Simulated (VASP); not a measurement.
A run of VASP 6.6.1 is set up as follows.

Contents of INCAR:

```
SYSTEM = BWO3
PREC = Accurate
ENCUT = 600
EDIFF = 1E-6
ISMEAR = -1
SIGMA = 0.1
LREAL = .FALSE.
LASPH = .TRUE.
NELM = 120
ALGO = Normal
ISIF = 2
LWAVE = .FALSE.
LCHARG = .FALSE.
GGA = PE
NBANDS = 46
GGA_COMPAT = .FALSE.
```

KPOINTS

```
regular mesh
0
G
  5 5 5
  0 0 0
```

The input POSCAR:

```
BWO3
1.0
    2.3439350642      4.0598146208      0.0000012410
   -2.3439350642      4.0598146208      0.0000012410
   -2.3439350642      1.3532700403      4.9069564137
O W B
6 2 2
Direct
    0.9554568045      0.5000000000      0.7500000000
    0.5445431955      0.2054568045      0.7500000000
    0.2500000000      0.7945431955      0.7500000000
    0.0445431955      0.5000000000      0.2500000000
    0.4554568045      0.7945431955      0.2500000000
    0.7500000000      0.2054568045      0.2500000000
    0.0000000000      0.0000000000      0.0000000000
    0.5000000000      0.0000000000      0.5000000000
    0.2500000000      0.5000000000      0.7500000000
    0.7500000000      0.5000000000      0.2500000000
```

Potentials or basis: VASP PAW PBE potentials, release 64 (O, W_sv, B).

The run is started by

```sh
$ cat potpaw_PBE.64/O/POTCAR potpaw_PBE.64/W_sv/POTCAR potpaw_PBE.64/B/POTCAR > POTCAR
$ mpirun -np 1 vasp_std > vasp.out
```

Q: What does it give for the pressure?

A: 15.1 GPa.

Q: Estimate the largest force.

A: 0.003 eV/Å.

Stress tensor (GPa, compression positive):
```
16.28  0.00  0.00
 0.00 16.28  0.00
 0.00  0.00 12.85
```

Caveat: the cell stands under pressure.

Run time: the PBE single point behind this (10 atoms in its input) took 2.6 min on one MPI rank of Intel Xeon (Emerald Rapids). The host was shared, so the time is rough.
